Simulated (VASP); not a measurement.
# SnO2 (P4_2/mnm) in VASP: single point with PBE

Aim: the single point of SnO2 with PBE.

Everything below comes from runs of VASP 6.6.1. Logs are shortened: lines on timing, memory, paths and dates and some standing lists are left out, and cuts for length are marked.

## Step 1: The cell of the first run

It takes space group P4_2/mnm (No. 136, tetragonal). The conventional cell has a = 4.738 Å, b = 4.738 Å, c = 3.187 Å, α = 90.00°, β = 90.00°, γ = 90.00°. Sn (site symmetry mmm) has 6 O at 2.05 to 2.06 Å within 2.7 Å. O (site symmetry m2m) has 3 Sn at 2.05 to 2.06 Å and 1 O at 2.59 Å within 2.7 Å.

## Step 2: Single point, PBE

Input file INCAR:

```
SYSTEM = SnO2
PREC = Accurate
ENCUT = 600
EDIFF = 1E-6
ISMEAR = 0
SIGMA = 0.01
LREAL = .FALSE.
LASPH = .TRUE.
NELM = 120
ALGO = Normal
ISIF = 2
LWAVE = .FALSE.
LCHARG = .FALSE.
GGA = PE
NBANDS = 35
GGA_COMPAT = .FALSE.
```

Input file KPOINTS:

```
Automatic mesh
0
G
  5 5 7
  0 0 0
```

Input file POSCAR:

```
SnO2
1.0
    4.7380000000      0.0000000000      0.0000000000
    0.0000000000      4.7380000000      0.0000000000
    0.0000000000      0.0000000000      3.1865000000
Sn O
2 4
Direct
    0.0000000000      0.0000000000      0.0000000000
    0.5000000000      0.5000000000      0.5000000000
    0.3071000000      0.3071000000      0.0000000000
    0.1929000000      0.8071000000      0.5000000000
    0.6929000000      0.6929000000      0.0000000000
    0.8071000000      0.1929000000      0.5000000000
```

Potentials or basis: VASP PAW PBE potentials, release 64 (Sn_d, O).

The run is started by

```bash
$ cat potpaw_PBE.64/Sn_d/POTCAR potpaw_PBE.64/O/POTCAR > POTCAR
$ mpirun -np 1 vasp_std > vasp.out
```

OUTCAR:

```text
SYSTEM = SnO2
   PREC = Accurate
   ENCUT = 600
   EDIFF = 1E-6
   ISMEAR = 0
   LREAL = .FALSE.
   LASPH = .TRUE.
   NELM = 120
   ISIF = 2
   GGA = PE

 ion  position               nearest neighbor table
   1  0.000  0.000  0.000-   4 2.05   6 2.05   4 2.05   6 2.05   5 2.06   3 2.06   2 3.71   2 3.71
                             2 3.71   2 3.71   2 3.71   2 3.71   2 3.71   2 3.71
   2  0.500  0.500  0.500-   3 2.05   5 2.05   3 2.05   5 2.05   4 2.06   6 2.06   1 3.71   1 3.71
                             1 3.71   1 3.71   1 3.71   1 3.71   1 3.71   1 3.71
   3  0.307  0.307  0.000-   2 2.05   2 2.05   1 2.06
   4  0.193  0.807  0.500-   1 2.05   1 2.05   2 2.06
   5  0.693  0.693  0.000-   2 2.05   2 2.05   1 2.06
   6  0.807  0.193  0.500-   1 2.05   1 2.05   2 2.06

  LATTYP: Found a simple tetragonal cell.
 ALAT       =     4.7380000000
 C/A-ratio  =     0.6725411566

  Lattice vectors:

 A1 = (   4.7380000000,   0.0000000000,   0.0000000000)
 A2 = (   0.0000000000,   4.7380000000,   0.0000000000)
 A3 = (   0.0000000000,   0.0000000000,   3.1865000000)

Analysis of symmetry for initial positions (statically):
=====================================================================
 Subroutine PRICEL returns:
 Original cell was already a primitive cell.

 Routine SETGRP: Setting up the symmetry group for a
 simple tetragonal supercell.

 Subroutine GETGRP returns: Found 16 space group operations
 (whereof  8 operations were pure point group operations)
 out of a pool of 16 trial point group operations.

The static configuration has the point symmetry D_2h.
 The point group associated with its full space group is D_4h.

Analysis of symmetry for dynamics (positions and initial velocities):
=====================================================================
 Subroutine PRICEL returns:
 Original cell was already a primitive cell.

 Routine SETGRP: Setting up the symmetry group for a
 simple tetragonal supercell.

 Subroutine GETGRP returns: Found 16 space group operations
 (whereof  8 operations were pure point group operations)
 out of a pool of 16 trial point group operations.

The dynamic configuration has the point symmetry D_2h.
 The point group associated with its full space group is D_4h.

 Subroutine INISYM returns: Found 16 space group operations
 (whereof  8 operations are pure point group operations),
 and found     1 'primitive' translations

----------------------------------------------------------------------------------------

                                     Primitive cell

  volume of cell :      71.5326

  direct lattice vectors                    reciprocal lattice vectors
     4.738000000  0.000000000  0.000000000     0.211059519  0.000000000  0.000000000
     0.000000000  4.738000000  0.000000000     0.000000000  0.211059519  0.000000000
     0.000000000  0.000000000  3.186500000     0.000000000  0.000000000  0.313823945

  length of vectors
     4.738000000  4.738000000  3.186500000     0.211059519  0.211059519  0.313823945

  position of ions in fractional coordinates (direct lattice)
     0.000000000  0.000000000  0.000000000
     0.500000000  0.500000000  0.500000000
     0.307100000  0.307100000  0.000000000
     0.192900000  0.807100000  0.500000000
     0.692900000  0.692900000  0.000000000
     0.807100000  0.192900000  0.500000000

  ion indices of the primitive-cell ions
   primitive index   ion index
                 1           1
                 2           2
                 3           3
                 4           4
                 5           5
                 6           6

----------------------------------------------------------------------------------------

 KPOINTS: Automatic mesh

Automatic generation of k-mesh.
 Grid dimensions read from file:
 generate k-points for:    5    5    7

 Generating k-lattice:

  Cartesian coordinates                     Fractional coordinates (reciprocal lattice)
     0.042211904  0.000000000  0.000000000     0.200000000  0.000000000  0.000000000
     0.000000000  0.042211904  0.000000000     0.000000000  0.200000000  0.000000000
     0.000000000  0.000000000  0.044831992     0.000000000  0.000000000  0.142857143

  Length of vectors
     0.042211904  0.042211904  0.044831992

  Shift w.r.t. Gamma in fractional coordinates (k-lattice)
     0.000000000  0.000000000  0.000000000

 Subroutine IBZKPT returns following result:
 ===========================================

 Found     24 irreducible k-points:

 Following reciprocal coordinates:
            Coordinates               Weight
  0.000000  0.000000  0.000000      1.000000
  0.200000  0.000000  0.000000      4.000000
  0.400000  0.000000  0.000000      4.000000
  0.200000  0.200000  0.000000      4.000000
  0.400000  0.200000  0.000000      8.000000
  0.400000  0.400000  0.000000      4.000000
[... 16 lines left out ...]
  0.400000  0.200000  0.428571     16.000000
  0.400000  0.400000  0.428571      8.000000
   k-points           NKPTS =     24   k-points in BZ     NKDIM =     24   number of bands    NBANDS=     35
   number of dos      NEDOS =    301   number of ions     NIONS =      6
   total plane-waves  NPLWV =  44800
   dimension x,y,z NGX =    40 NGY =   40 NGZ =   28
   dimension x,y,z NGXF=    80 NGYF=   80 NGZF=   56
   ions per type =               2   4
   NGX,Y,Z   is equivalent  to a cutoff of  14.04, 14.04, 14.61 a.u.
   NGXF,Y,Z  is equivalent  to a cutoff of  28.07, 28.07, 29.22 a.u.
 SYSTEM =  SnO2
   PREC   = accura    normal or accurate (medium, high low for compatibility)
   ISTART =      0    job   : 0-new  1-cont  2-samecut
   ICHARG =      2    charge: 1-file 2-atom 10-const
   ISPIN  =      1    spin polarized calculation?
   LNONCOLLINEAR =      F non collinear calculations
   LSORBIT =      F    spin-orbit coupling
   LASPH  =      T    aspherical Exc in radial PAW
   ENCUT  =  600.0 eV  44.10 Ry    6.64 a.u.   9.46  9.46  6.36*2*pi/ulx,y,z
   NELM   =    120;   NELMIN=  2; NELMDL= -5     # of ELM steps
   EDIFF  = 0.1E-05   stopping-criterion for ELM
   LREAL  =      F    real-space projection
   EDIFFG = 0.1E-04   stopping-criterion for IOM
   NSW    =      0    number of steps for IOM
   IBRION =     -1    ionic relax: 0-MD 1-quasi-New 2-CG
   NFREE  =      0    steps in history (QN), initial steepest desc. (CG)
   ISIF   =      2    stress and relaxation
   ISYM   =      2    0-nonsym 1-usesym 2-fastsym
   POTIM  = 0.5000    time-step for ionic-motion
   TEBEG  =    0.0;   TEEND  =   0.0 temperature during run
   PSTRESS=    0.0 pullay stress
   NELECT =      52.0000    total number of electrons
   NUPDOWN=      -1.0000    fix difference up-down
   EMIN   =  10.00;   EMAX   =-10.00  energy-range for DOS
   EFERMI =   0.00;   METHOD = LEGACY
   ISMEAR =     0;   SIGMA  =   0.01  broadening in eV -4-tet -1-fermi 0-gaus
   EFERMI_NEDOS =   21; number of points for ismear=-14 and -15
   IALGO  =     38    algorithm
   IMIX   =      4    mixing-type and parameters
     AMIX     =   0.40;   BMIX     =  1.00
     AMIX_MAG =   1.60;   BMIX_MAG =  1.00
  volume/ion in A,a.u.               =      11.92        80.45
  Fermi-wavevector in a.u.,A,eV,Ry     =   1.472000  2.781677 29.480903  2.166785
  Thomas-Fermi vector in A             =   2.587068
   LORBIT       =      0    0 simple, 1 ext, 2 COOP (PROOUT), +10 PAW based schemes
   GGA     = PE    functional components
   LHFCALC =     F    Hartree Fock is set to
   AEXX    =    0.0000 exact exchange contribution
   IVDW    =     0    specifies the selected vdW correction
   LEPSILON=     F    determine dielectric tensor
   LRPA    =     F    only Hartree local field effects (RPA)
 non-spin polarized calculation
 Gauss-broadening in eV      SIGMA  =   0.01
  energy-cutoff  :      600.00
  volume of cell :       71.53
 maximum number of plane-waves:      2409
 NGX is ok and might be reduce to    40

 number of electron      52.0000000 magnetization

 Free energy of the ion-electron system (eV)
  ---------------------------------------------------
  ext. energy  EPLUGINS =         0.00000000
  ---------------------------------------------------
  free energy    TOTEN  =       -37.16949862 eV

  energy without entropy =      -37.16949862  energy(sigma->0) =      -37.16949862

 E-fermi :   6.1869     XC(G=0): -11.2574

 val. band max:        6.1414440765   @ k =   0.0000   0.0000   0.0000
 cond. band min:       7.4144944947   @ k =   0.0000   0.0000   0.0000
 fundamental gap:      1.2730504182
 Fermi energy:         6.1869230076

 k-point     1 :       0.0000    0.0000    0.0000
  band No.  band energies     occupation
      1     -14.9641      2.00000
      2     -14.1860      2.00000
      3     -13.9025      2.00000
      4     -13.8805      2.00000
      5     -13.8805      2.00000
      6     -13.8005      2.00000
[... 27 lines left out ...]
     34      18.2517      0.00000
     35      18.7775      0.00000

 k-point     2 :       0.2000    0.0000    0.0000
  band No.  band energies     occupation
      1     -14.9025      2.00000
      2     -14.2560      2.00000
      3     -13.9026      2.00000
      4     -13.8779      2.00000
      5     -13.8778      2.00000
      6     -13.8519      2.00000
[... 27 lines left out ...]
     34      18.2880      0.00000
     35      18.7291      0.00000

 k-point     3 :       0.4000    0.0000    0.0000
  band No.  band energies     occupation
      1     -14.7267      2.00000
      2     -14.4756      2.00000
      3     -13.9023      2.00000
      4     -13.8950      2.00000
      5     -13.8736      2.00000
      6     -13.8734      2.00000
[... 27 lines left out ...]
     34      18.5413      0.00000
     35      18.6881      0.00000

 k-point     4 :       0.2000    0.2000    0.0000
  band No.  band energies     occupation
      1     -14.8611      2.00000
      2     -14.3376      2.00000
      3     -13.9024      2.00000
      4     -13.8813      2.00000
      5     -13.8732      2.00000
      6     -13.8684      2.00000
[... 27 lines left out ...]
     34      18.2944      0.00000
     35      18.6384      0.00000

 k-point     5 :       0.4000    0.2000    0.0000
  band No.  band energies     occupation
      1     -14.7347      2.00000
      2     -14.5367      2.00000
      3     -13.8961      2.00000
      4     -13.8849      2.00000
      5     -13.8790      2.00000
      6     -13.8740      2.00000
[... 638 lines left out ...]
 k-point    22 :       0.2000    0.2000    0.4286
  band No.  band energies     occupation
      1     -14.8510      2.00000
      2     -14.6799      2.00000
      3     -14.2392      2.00000
      4     -13.9014      2.00000
      5     -13.7419      2.00000
      6     -13.7380      2.00000
[... 27 lines left out ...]
     34      18.2662      0.00000
     35      18.9573      0.00000

 k-point    23 :       0.4000    0.2000    0.4286
  band No.  band energies     occupation
      1     -14.8535      2.00000
      2     -14.7645      2.00000
      3     -14.1095      2.00000
      4     -13.9316      2.00000
      5     -13.7430      2.00000
      6     -13.7388      2.00000
[... 27 lines left out ...]
     34      18.1612      0.00000
     35      18.6777      0.00000

 k-point    24 :       0.4000    0.4000    0.4286
  band No.  band energies     occupation
      1     -14.7679      2.00000
      2     -14.6877      2.00000
      3     -14.2352      2.00000
      4     -14.1087      2.00000
      5     -13.7375      2.00000
      6     -13.7359      2.00000
[... 27 lines left out ...]
     34      17.6404      0.00000
     35      19.0453      0.00000

------------------------ aborting loop because EDIFF is reached ----------------------------------------

  FORCE on cell =-STRESS in cart. coord.  units (eV):
  Direction    XX          YY          ZZ          XY          YZ          ZX
  --------------------------------------------------------------------------------------
  -------------------------------------------------------------------------------------
  Total        4.6906755      4.6906755      6.1520514      0.0000000      0.0000000      0.0000000
  in kB      105.0610982    105.0610982    137.7927926      0.0000000      0.0000000      0.0000000
  external PRESSURE =     115.9716630 kB  Pullay stress =       0.0000000 kB

 VOLUME and BASIS-vectors are now :
 -----------------------------------------------------------------------------
  energy-cutoff  :      600.00
  volume of cell :       71.53
      direct lattice vectors                 reciprocal lattice vectors
     4.738000000  0.000000000  0.000000000     0.211059519  0.000000000  0.000000000
     0.000000000  4.738000000  0.000000000     0.000000000  0.211059519  0.000000000
     0.000000000  0.000000000  3.186500000     0.000000000  0.000000000  0.313823945

 POSITION                                       TOTAL-FORCE (eV/Angst)
 -----------------------------------------------------------------------------------
      0.00000      0.00000      0.00000         0.000000      0.000000     -0.000000
      2.36900      2.36900      1.59325         0.000000      0.000000     -0.000000
      1.45504      1.45504      0.00000        -0.207448     -0.207448      0.000000
      0.91396      3.82404      1.59325         0.207448     -0.207448     -0.000000
      3.28296      3.28296      0.00000         0.207448      0.207448     -0.000000
      3.82404      0.91396      1.59325        -0.207448      0.207448     -0.000000
 -----------------------------------------------------------------------------------
    total drift:                               -0.000000     -0.000000      0.000000

  FREE ENERGIE OF THE ION-ELECTRON SYSTEM (eV)
  ---------------------------------------------------
  free  energy   TOTEN  =       -37.1694986235 eV

  energy  without entropy=      -37.1694986235  energy(sigma->0) =      -37.16949862
```

Wall time 2.6 min (1 thread of Intel Xeon (Emerald Rapids), shared host); peak memory 0.23 GiB.

Results:

```
Free energy            : -37.1695 eV
Pressure               : 11.6 GPa
Largest force          : 0.293 eV/Å
Band gap on the k mesh : 1.27 eV
```

Forces in eV/Å, atoms in the order of the input:
```
Sn   0.000  0.000  0.000
Sn   0.000  0.000  0.000
O   -0.207 -0.207  0.000
O    0.207 -0.207  0.000
O    0.207  0.207  0.000
O   -0.207  0.207  0.000
```

Caveat: the cell stands under pressure; spin-orbit coupling is left out, which moves the levels of the heavy elements. Expect the measured gap to be larger: semilocal functionals such as PBE lack the derivative discontinuity.
